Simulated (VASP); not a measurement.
Here is a VASP 6.6.1 calculation.

File INCAR:

```
SYSTEM = MnO2
PREC = Accurate
ENCUT = 520
EDIFF = 1E-7
ISMEAR = -1
SIGMA = 0.05
LREAL = .FALSE.
LASPH = .TRUE.
NELM = 150
ALGO = Normal
ISIF = 2
LWAVE = .FALSE.
LCHARG = .FALSE.
ISPIN = 2
MAGMOM = 4 0 0
LORBIT = 11
LMAXMIX = 4
GGA = RE
IVDW = 12
NBANDS = 24
```

KPOINTS

```
regular mesh
0
G
  11 11 6
  0 0 0
```

File POSCAR:

```
MnO2
1.0
    2.8737343922      0.0000000000      0.0000000000
   -1.4368671961      2.4887269874      0.0000000000
    0.0000000000      0.0000000000      4.5617177753
Mn O
1 2
Direct
    0.0000000000      0.0000000000      0.5000000000
    0.3333333333      0.6666666667      0.7108630474
    0.6666666667      0.3333333333      0.2891369526
```

Potentials or basis: VASP PAW PBE potentials, release 64 (Mn_pv, O).

The run is started by

```bash
$ cat potpaw_PBE.64/Mn_pv/POTCAR potpaw_PBE.64/O/POTCAR > POTCAR
$ mpirun -np 1 vasp_std > vasp.out
```

(1) What does it give for the net moment?

(2) Estimate the site moments.

(3) Predict the pressure.

(4) What does it give for the band gap on the k mesh?

Answers

(1) 3.00 μB per cell.

(2) Mn +2.87; O +0.03 μB.

(3) 1.0 GPa.

(4) 0.97 eV (least direct gap 1.04 eV).

Caveat: the PAW data sets were made with another functional, which shifts forces and pressure a little; a cell with one magnetic atom can't hold antiferromagnetic order, which such compounds often take.

Time and hardware: a run of the revPBE+D3(BJ) single point behind this (3 atoms in its input) took 2.7 min (wall time) on one MPI rank of AMD EPYC 7R43 (Zen 3). The host was shared with other jobs.
